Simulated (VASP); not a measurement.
# In3TeMo3 (Pm-3m) in VASP: notebook

In3TeMo3 is run at these levels: PBE; tasks: single point.

All numbers are computed with VASP 6.6.1; they aren't measurements. Logs are shortened: lines on timing, memory, paths and dates and some standing lists are left out, and cuts for length are marked.

## 1. The cell of the first run

It takes space group Pm-3m (No. 221, cubic). The conventional cell has a = 5.632 Å, b = 5.632 Å, c = 5.632 Å, α = 90.00°, β = 90.00°, γ = 90.00°. Within 3.7 Å of In (site symmetry 4/mmm) lie 2 Te at 2.82 Å and 4 Mo at 2.82 Å. Within 3.7 Å of Te (site symmetry m-3m) lie 6 In at 2.82 Å. Within 3.7 Å of Mo (site symmetry 4/mmm) lie 4 In at 2.82 Å.

The cell was generated, and may not be a known phase.

## 2. Single point, PBE

File INCAR:

```
PREC     = Accurate       # precision mode
ENCUT    = 500            # plane-wave cutoff, eV
EDIFF    = 1E-6           # SCF threshold, eV
ISMEAR   = 0              # smearing method
SIGMA    = 0.2            # smearing width, eV
LREAL    = F              # projectors in reciprocal space
LASPH    = T              # aspherical terms in the spheres
NELM     = 120            # most SCF steps
ALGO     = Normal         # electronic algorithm
ISIF     = 2              # what is computed and relaxed
LWAVE    = F              # write WAVECAR
LCHARG   = F              # write CHGCAR
GGA      = PE             # functional
NBANDS   = 52             # bands
GGA_COMPAT= F
```

File KPOINTS:

```
regular mesh
0
Gamma
  3 3 3
```

File POSCAR:

```
In3TeMo3
1.0
    5.6319176133      0.0000000000      0.0000000000
    0.0000000000      5.6319176133      0.0000000000
    0.0000000000      0.0000000000      5.6319176133
In Te Mo
3 1 3
Direct
    0.5000000000      0.0000000000      0.0000000000
    0.0000000000      0.5000000000      0.0000000000
    0.0000000000      0.0000000000      0.5000000000
    0.0000000000      0.0000000000      0.0000000000
    0.0000000000      0.5000000000      0.5000000000
    0.5000000000      0.0000000000      0.5000000000
    0.5000000000      0.5000000000      0.0000000000
```

Potentials or basis: VASP PAW PBE potentials, release 64 (In_d, Te, Mo_sv).

The run is started by

```
> cat potpaw_PBE.64/In_d/POTCAR potpaw_PBE.64/Te/POTCAR potpaw_PBE.64/Mo_sv/POTCAR > POTCAR
> mpirun -np 1 vasp_std > vasp.out
```

OUTCAR:

```text
PREC = Accurate
   ENCUT = 500
   EDIFF = 1E-6
   ISMEAR = 0
   LREAL = F
   LASPH = T
   NELM = 120
   ISIF = 2
   GGA = PE

 ion  position               nearest neighbor table
   1  0.500  0.000  0.000-   4 2.82   6 2.82   7 2.82   6 2.82   7 2.82   4 2.82   3 3.98   2 3.98
                             2 3.98   2 3.98   3 3.98   3 3.98   3 3.98   2 3.98
   2  0.000  0.500  0.000-   4 2.82   5 2.82   7 2.82   5 2.82   4 2.82   7 2.82   3 3.98   1 3.98
                             3 3.98   1 3.98   3 3.98   1 3.98   3 3.98   1 3.98
   3  0.000  0.000  0.500-   4 2.82   5 2.82   6 2.82   4 2.82   5 2.82   6 2.82   2 3.98   2 3.98
                             2 3.98   1 3.98   2 3.98   1 3.98   1 3.98   1 3.98
   4  0.000  0.000  0.000-   1 2.82   2 2.82   3 2.82   3 2.82   2 2.82   1 2.82
   5  0.000  0.500  0.500-   2 2.82   3 2.82   2 2.82   3 2.82
   6  0.500  0.000  0.500-   1 2.82   3 2.82   1 2.82   3 2.82
   7  0.500  0.500  0.000-   1 2.82   2 2.82   1 2.82   2 2.82

  LATTYP: Found a simple cubic cell.
 ALAT       =     5.6319176133

  Lattice vectors:

 A1 = (   5.6319176133,   0.0000000000,   0.0000000000)
 A2 = (   0.0000000000,   5.6319176133,   0.0000000000)
 A3 = (   0.0000000000,   0.0000000000,   5.6319176133)

Analysis of symmetry for initial positions (statically):
=====================================================================
 Subroutine PRICEL returns:
 Original cell was already a primitive cell.

 Routine SETGRP: Setting up the symmetry group for a
 simple cubic supercell.

 Subroutine GETGRP returns: Found 48 space group operations
 (whereof 48 operations were pure point group operations)
 out of a pool of 48 trial point group operations.

The static configuration has the point symmetry O_h .

Analysis of symmetry for dynamics (positions and initial velocities):
=====================================================================
 Subroutine PRICEL returns:
 Original cell was already a primitive cell.

 Routine SETGRP: Setting up the symmetry group for a
 simple cubic supercell.

 Subroutine GETGRP returns: Found 48 space group operations
 (whereof 48 operations were pure point group operations)
 out of a pool of 48 trial point group operations.

The dynamic configuration has the point symmetry O_h .

 Subroutine INISYM returns: Found 48 space group operations
 (whereof 48 operations are pure point group operations),
 and found     1 'primitive' translations

----------------------------------------------------------------------------------------

                                     Primitive cell

  volume of cell :     178.6360

  direct lattice vectors                    reciprocal lattice vectors
     5.631917613  0.000000000  0.000000000     0.177559416  0.000000000  0.000000000
     0.000000000  5.631917613  0.000000000     0.000000000  0.177559416  0.000000000
     0.000000000  0.000000000  5.631917613     0.000000000  0.000000000  0.177559416

  length of vectors
     5.631917613  5.631917613  5.631917613     0.177559416  0.177559416  0.177559416

  position of ions in fractional coordinates (direct lattice)
     0.500000000  0.000000000  0.000000000
     0.000000000  0.500000000  0.000000000
     0.000000000  0.000000000  0.500000000
     0.000000000  0.000000000  0.000000000
     0.000000000  0.500000000  0.500000000
     0.500000000  0.000000000  0.500000000
     0.500000000  0.500000000  0.000000000

  ion indices of the primitive-cell ions
   primitive index   ion index
                 1           1
                 2           2
                 3           3
                 4           4
                 5           5
                 6           6
                 7           7

----------------------------------------------------------------------------------------

 KPOINTS: regular mesh

Automatic generation of k-mesh.
 Grid dimensions read from file:
 generate k-points for:    3    3    3

 Generating k-lattice:

  Cartesian coordinates                     Fractional coordinates (reciprocal lattice)
     0.059186472  0.000000000  0.000000000     0.333333333  0.000000000  0.000000000
     0.000000000  0.059186472  0.000000000     0.000000000  0.333333333  0.000000000
     0.000000000  0.000000000  0.059186472     0.000000000  0.000000000  0.333333333

  Length of vectors
     0.059186472  0.059186472  0.059186472

  Shift w.r.t. Gamma in fractional coordinates (k-lattice)
     0.000000000  0.000000000  0.000000000

 Subroutine IBZKPT returns following result:
 ===========================================

 Found      4 irreducible k-points:

 Following reciprocal coordinates:
            Coordinates               Weight
  0.000000  0.000000  0.000000      1.000000
  0.333333  0.000000  0.000000      6.000000
  0.333333  0.333333  0.000000     12.000000
  0.333333  0.333333  0.333333      8.000000
   k-points           NKPTS =      4   k-points in BZ     NKDIM =      4   number of bands    NBANDS=     52
   number of dos      NEDOS =    301   number of ions     NIONS =      7
   total plane-waves  NPLWV =  74088
   dimension x,y,z NGX =    42 NGY =   42 NGZ =   42
   dimension x,y,z NGXF=    84 NGYF=   84 NGZF=   84
   ions per type =               3   1   3
   NGX,Y,Z   is equivalent  to a cutoff of  12.40, 12.40, 12.40 a.u.
   NGXF,Y,Z  is equivalent  to a cutoff of  24.80, 24.80, 24.80 a.u.
 SYSTEM =  unknown system
   PREC   = accura    normal or accurate (medium, high low for compatibility)
   ISTART =      0    job   : 0-new  1-cont  2-samecut
   ICHARG =      2    charge: 1-file 2-atom 10-const
   ISPIN  =      1    spin polarized calculation?
   LNONCOLLINEAR =      F non collinear calculations
   LSORBIT =      F    spin-orbit coupling
   LASPH  =      T    aspherical Exc in radial PAW
   ENCUT  =  500.0 eV  36.75 Ry    6.06 a.u.  10.27 10.27 10.27*2*pi/ulx,y,z
   NELM   =    120;   NELMIN=  2; NELMDL= -5     # of ELM steps
   EDIFF  = 0.1E-05   stopping-criterion for ELM
   LREAL  =      F    real-space projection
[... 7 lines left out ...]
   TEBEG  =    0.0;   TEEND  =   0.0 temperature during run
   PSTRESS=    0.0 pullay stress
   NELECT =      87.0000    total number of electrons
   NUPDOWN=      -1.0000    fix difference up-down
   EMIN   =  10.00;   EMAX   =-10.00  energy-range for DOS
   EFERMI =   0.00;   METHOD = LEGACY
   ISMEAR =     0;   SIGMA  =   0.20  broadening in eV -4-tet -1-fermi 0-gaus
   EFERMI_NEDOS =   21; number of points for ismear=-14 and -15
   IALGO  =     38    algorithm
   IMIX   =      4    mixing-type and parameters
     AMIX     =   0.40;   BMIX     =  1.00
     AMIX_MAG =   1.60;   BMIX_MAG =  1.00
  volume/ion in A,a.u.               =      25.52       172.21
  Fermi-wavevector in a.u.,A,eV,Ry     =   1.288027  2.434018 22.572249  1.659013
  Thomas-Fermi vector in A             =   2.420006
   LORBIT       =      0    0 simple, 1 ext, 2 COOP (PROOUT), +10 PAW based schemes
   GGA     = PE    functional components
   LHFCALC =     F    Hartree Fock is set to
   AEXX    =    0.0000 exact exchange contribution
   IVDW    =     0    specifies the selected vdW correction
   LEPSILON=     F    determine dielectric tensor
   LRPA    =     F    only Hartree local field effects (RPA)
 non-spin polarized calculation
 Gauss-broadening in eV      SIGMA  =   0.20
  energy-cutoff  :      500.00
  volume of cell :      178.64
 maximum number of plane-waves:      4553
 NGX is ok and might be reduce to    42
   NGX = 21   NGY = 21   NGZ = 21

 number of electron      87.0000014 magnetization

 Free energy of the ion-electron system (eV)
  ---------------------------------------------------
  ext. energy  EPLUGINS =         0.00000000
  ---------------------------------------------------
  free energy    TOTEN  =       -30.81759031 eV

  energy without entropy =      -30.53583518  energy(sigma->0) =      -30.67671274

 E-fermi :   6.8892     XC(G=0): -10.4252

 val. band max:        6.8214800276   @ k =   0.0000   0.0000   0.0000
 cond. band min:       6.8980827107   @ k =   0.3333   0.3333   0.0000
 fundamental gap:      0.0766026831
 Fermi energy:         6.8892098078

 k-point     1 :       0.0000    0.0000    0.0000
  band No.  band energies     occupation
      1     -53.9582      2.00000
      2     -53.9565      2.00000
      3     -53.9565      2.00000
      4     -28.0409      2.00000
      5     -28.0409      2.00000
      6     -28.0409      2.00000
[... 44 lines left out ...]
     51       8.7321      0.00000
     52       8.7321      0.00000

 k-point     2 :       0.3333    0.0000    0.0000
  band No.  band energies     occupation
      1     -53.9578      2.00000
      2     -53.9568      2.00000
      3     -53.9564      2.00000
      4     -28.0416      2.00000
      5     -28.0393      2.00000
      6     -28.0393      2.00000
[... 44 lines left out ...]
     51       8.5018      0.00000
     52       9.2039      0.00000

 k-point     3 :       0.3333    0.3333    0.0000
  band No.  band energies     occupation
      1     -53.9575      2.00000
      2     -53.9568      2.00000
      3     -53.9566      2.00000
      4     -28.0469      2.00000
      5     -28.0401      2.00000
      6     -28.0400      2.00000
[... 44 lines left out ...]
     51       8.8602      0.00000
     52       8.9191      0.00000

 k-point     4 :       0.3333    0.3333    0.3333
  band No.  band energies     occupation
      1     -53.9572      2.00000
      2     -53.9568      2.00000
      3     -53.9568      2.00000
      4     -28.0473      2.00000
      5     -28.0466      2.00000
      6     -28.0466      2.00000
[... 44 lines left out ...]
     51       8.4470      0.00000
     52       8.4470      0.00000

------------------------ aborting loop because EDIFF is reached ----------------------------------------

  FORCE on cell =-STRESS in cart. coord.  units (eV):
  Direction    XX          YY          ZZ          XY          YZ          ZX
  --------------------------------------------------------------------------------------
  -------------------------------------------------------------------------------------
  Total       -0.3718425     -0.3718425     -0.3718425      0.0000000      0.0000000      0.0000000
  in kB       -3.3350373     -3.3350373     -3.3350373      0.0000000      0.0000000      0.0000000
  external PRESSURE =      -3.3350373 kB  Pullay stress =       0.0000000 kB

 VOLUME and BASIS-vectors are now :
 -----------------------------------------------------------------------------
  energy-cutoff  :      500.00
  volume of cell :      178.64
      direct lattice vectors                 reciprocal lattice vectors
     5.631917613  0.000000000  0.000000000     0.177559416  0.000000000  0.000000000
     0.000000000  5.631917613  0.000000000     0.000000000  0.177559416  0.000000000
     0.000000000  0.000000000  5.631917613     0.000000000  0.000000000  0.177559416

 POSITION                                       TOTAL-FORCE (eV/Angst)
 -----------------------------------------------------------------------------------
      2.81596      0.00000      0.00000         0.000000      0.000000      0.000000
      0.00000      2.81596      0.00000         0.000000      0.000000      0.000000
      0.00000      0.00000      2.81596         0.000000      0.000000      0.000000
      0.00000      0.00000      0.00000         0.000000      0.000000      0.000000
      0.00000      2.81596      2.81596         0.000000      0.000000      0.000000
      2.81596      0.00000      2.81596         0.000000      0.000000      0.000000
      2.81596      2.81596      0.00000         0.000000      0.000000      0.000000
 -----------------------------------------------------------------------------------
    total drift:                                0.000000      0.000000     -0.000000

  FREE ENERGIE OF THE ION-ELECTRON SYSTEM (eV)
  ---------------------------------------------------
  free  energy   TOTEN  =       -30.8175903118 eV

  energy  without entropy=      -30.5358351759  energy(sigma->0) =      -30.67671274
```

It took 87 s on 1 thread of Intel Xeon 8259CL, shared host; peak memory 0.26 GiB.

What came out:

```
Free energy            : -30.8176 eV
Pressure               : -0.3 GPa
Band gap on the k mesh : zero (an odd number of electrons rules out a gap without spin polarisation)
```

Levels at points of the mesh, in eV from the Fermi level:
```tsv
k point	band 39	band 40	band 41	band 42	band 43	band 44	band 45	band 46	band 47	band 48
(0.00, 0.00, 0.00)	-0.07	-0.07	-0.07	0.46	0.46	0.55	0.94	0.94	0.94	1.04
```

Caveat: the k points lie up to 0.37 Å⁻¹ apart, too coarse for converged energies and pressures of a metal; spin-orbit coupling is left out, which moves the levels of the heavy elements.

## 3. Single point, PBE

This run uses another cell than the first one, of 25.34 Å³/atom.

File INCAR:

```
SYSTEM = In3TeMo3
ALGO = Normal
EDIFF = 1E-6
ENCUT = 500
GGA = PE
GGA_COMPAT = .False.
ISIF = 2
ISMEAR = 0
LASPH = .True.
LCHARG = .False.
LREAL = .False.
LWAVE = .False.
NBANDS = 52
NELM = 120
PREC = Accurate
SIGMA = 0.2
```

File KPOINTS:

```
k-points
0
Gamma
  3 3 3
  0 0 0
```

File POSCAR:

```
In3TeMo3
1.0
    5.6186466299      0.0000000000      0.0000000000
    0.0000000000      5.6186466299      0.0000000000
    0.0000000000      0.0000000000      5.6186466299
In Te Mo
3 1 3
Direct
    0.5000000000      0.0000000000      0.5000000000
    0.5000000000      0.5000000000      0.0000000000
    0.0000000000      0.5000000000      0.5000000000
    0.5000000000      0.5000000000      0.5000000000
    0.0000000000      0.5000000000      0.0000000000
    0.0000000000      0.0000000000      0.5000000000
    0.5000000000      0.0000000000      0.0000000000
```

Potentials or basis: VASP PAW PBE potentials, release 64 (In_d, Te, Mo_sv).

The run is started by

```
> cat potpaw_PBE.64/In_d/POTCAR potpaw_PBE.64/Te/POTCAR potpaw_PBE.64/Mo_sv/POTCAR > POTCAR
> mpirun -np 1 vasp_std > vasp.out
```

It took 67 s on 1 thread of Intel Xeon 8259CL, shared host; peak memory 0.26 GiB.

Results (log left out):

```
Free energy            : -30.8180 eV
Pressure               : 0.2 GPa
Band gap on the k mesh : zero (an odd number of electrons rules out a gap without spin polarisation)
```

Levels at points of the mesh, in eV from the Fermi level:
```tsv
k point	band 40	band 41	band 42	band 43	band 44	band 45	band 46	band 47
(0.00, 0.00, 0.00)	-0.07	-0.07	0.47	0.47	0.56	0.95	0.95	0.95
```

Caveat: the k points lie up to 0.37 Å⁻¹ apart, too coarse for converged energies and pressures of a metal; spin-orbit coupling is left out, which moves the levels of the heavy elements.

The gap in the log of VASP goes by the Fermi energy; the results here count the filled bands.